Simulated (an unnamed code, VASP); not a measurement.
## C: VASP beside the unnamed code

```
C
1.0
     0.00000    2.01036    2.01036
     2.01036    0.00000    2.01036
     2.01036    2.01036    0.00000
C
2
Direct
  0.87500 0.87500 0.87500
  0.12500 0.12500 0.12500
```

Alike in both runs: task relaxation of cell and atoms; functional PBE; k mesh 14 × 14 × 14; occupations fermi-dirac, width 0.02 eV; no spin polarisation.

|  | VASP | unnamed code |
| --- | --- | --- |
| version | VASP 6.6.1 | unnamed code |
| potentials or method | VASP PAW PBE potentials, release 64 (C) | PAW with the unnamed code's default frozen-core files, scalar-relativistic |
| plane-wave cutoff (eV) | 600 | 420 |
| valence electrons in the cell | 8 | 8 |

VASP gave:

- relaxed volume (Å³/atom): 5.69
- relaxed cell length with the largest relative difference (Å): 2.525

**Question.** What did the unnamed code give for the same quantities?

**Answer.** Relaxed volume (Å³/atom): 5.70; relaxed cell length with the largest relative difference (Å): 2.526.

Noted on VASP's run: the volume moved by over 15 %.

Time and hardware:

- unnamed code: 3.6 s of wall time on 2 threads of an Arm Neoverse V1, started by `dft run input.yaml --threads 2 --pin off --max-ram 4096MiB --backend cpu --events-out ev --progress --plain --runs-dir out`.

Each time is that of a single run on a shared host, so it is rough. The unnamed code's time covers its whole relaxation, of 8 steps. The unnamed code was a development build.
